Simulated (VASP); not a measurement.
A run of VASP 6.6.1 is set up as follows.

File INCAR:

```
SYSTEM = CoO
  PREC = Accurate
  ENCUT = 520
  EDIFF = 1E-8
  ISMEAR = 0
  SIGMA = 0.05
  LREAL = .False.
  LASPH = .True.
  NELM = 200
  ALGO = Normal
  ISIF = 2
  LWAVE = .False.
  LCHARG = .False.
  ISPIN = 2
  MAGMOM = 2.8 -2.8 0 0
  LORBIT = 11
  LMAXMIX = 4
  LDAU = .True.
  LDAUTYPE = 2
  LDAUL = 2 -1
  LDAUU = 3.3 0
  LDAUJ = 0 0
  LDAUPRINT = 1
  GGA = PE
  LEFG = .True.
  NBANDS = 27
  GGA_COMPAT = .False.
```

File KPOINTS:

```
regular mesh
0
Gamma
  10 10 10
  0 0 0
```

The input POSCAR:

```
CoO
1.0
   -2.1310873345     -2.1310873345      4.2920764659
   -4.2920764659     -2.1310873345      2.1310873345
   -2.1310873345     -4.2920764659      2.1310873345
Co O
2 2
Direct
    0.0000000000      0.0000000000      0.0000000000
    0.5000000000      0.5000000000      0.5000000000
    1.2499999996     -0.7500000004     -0.7500000004
    1.7500000004     -0.2499999996     -0.2499999996
```

Potentials or basis: VASP PAW PBE potentials, release 64 (Co, O).

Run with:

```bash
$ cat potpaw_PBE.64/Co/POTCAR potpaw_PBE.64/O/POTCAR > POTCAR
$ mpirun -np 1 vasp_std > vasp.out
```

Task: Predict the pressure.

Result: -6.7 GPa.

Task: Estimate the band gap on the k mesh.

Result: Zero (filled and empty bands overlap).

Electric field gradients, principal values (V/Å²):
```
atom   least  middle  greatest (by size)
1 Co  57.208  57.208            -114.415
2 Co  57.208  57.208            -114.415
 3 O   3.896   3.896              -7.791
 4 O   3.896   3.896              -7.791
```

Caveat: the cell stands under tension; without QUAD_EFG the Cq values of the log hold for a quadrupole moment of 1 mb, not for the nuclei. The state reached can hang on the start; a lower one may exist.

Cost: the VASP run behind this (4 atoms in its input) took 20 min on one MPI rank of Intel Xeon 8259CL. The host was shared with other jobs, which can slow a run.
